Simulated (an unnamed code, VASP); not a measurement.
Two plane-wave programs on ZrNbSe3

```xyz
5
Lattice="5.0008 0.0000 0.0000 0.0000 5.0008 0.0000 0.0000 0.0000 5.0008" Properties=species:S:1:pos:R:3 pbc="T T T"
Zr    2.5004    2.5004    2.5004
Nb    0.0000    0.0000    0.0000
Se    2.5004    0.0000    0.0000
Se    0.0000    0.0000    2.5004
Se    0.0000    2.5004    0.0000
```

Change from the starting cell: species swapped into the KMnF3 type (Pm-3m, No. 221).

Alike in both runs: functional PBE; k mesh 4 × 4 × 4; occupations gaussian, width 0.1 eV; collinear spin.

The unnamed code relaxed the structure, and its values are those at the end. VASP's run is a single point on that final structure, the one shown.

|  | VASP | unnamed code |
| --- | --- | --- |
| version | VASP 6.6.1 | unnamed code |
| potentials or method | VASP PAW PBE potentials, release 64 (Zr_sv, Nb_sv, Se) | scalar-relativistic, plane waves, PAW |
| plane-wave cutoff (eV) | 520 | 420 |
| valence electrons in the cell | 43 | 73 |

|  | VASP | unnamed code | unnamed code less VASP |
| --- | --- | --- | --- |
| gap on the k mesh at the Fermi level (eV) | none | none | - |
| pressure (GPa) | -0.1 | 0.0 | +0.02 |
| net moment per atom (μB) | 0.52 | 0.52 | +0.001 |
| size of the moment on the site where the two differ most (μB) | 1.31 | 1.54 | +0.236 |

Site moments also hang on the region over which each program counts them. A gap of «none» marks a metal or a gap that the smearing closes. The functional is the same, so the differences come from potentials, cutoffs and numerics. VASP's potentials hold 43 valence electrons a cell and the unnamed code's 73, so a difference there can come from the potentials and not from the codes. The unnamed code's warnings: no starting moments.

Cost of the runs:

|  | unnamed code | VASP |
| --- | --- | --- |
| wall time | 41 s | not given |
| run on | 1 thread | 1 core |
| processor | Arm Neoverse V2 | Intel Xeon 6975P-C (Granite Rapids) |
| launch command | `dft run input.yaml --threads 1 --pin off --max-ram 2560MiB --backend cpu --events-out ev --progress --plain --runs-dir out` | `mpirun -np 1 vasp_std > vasp.out` |

Each run was timed once on a shared host, so it is rough. The unnamed code's time covers its whole relaxation, of 5 steps. The unnamed code was a development build. These times show the scale of the cost.
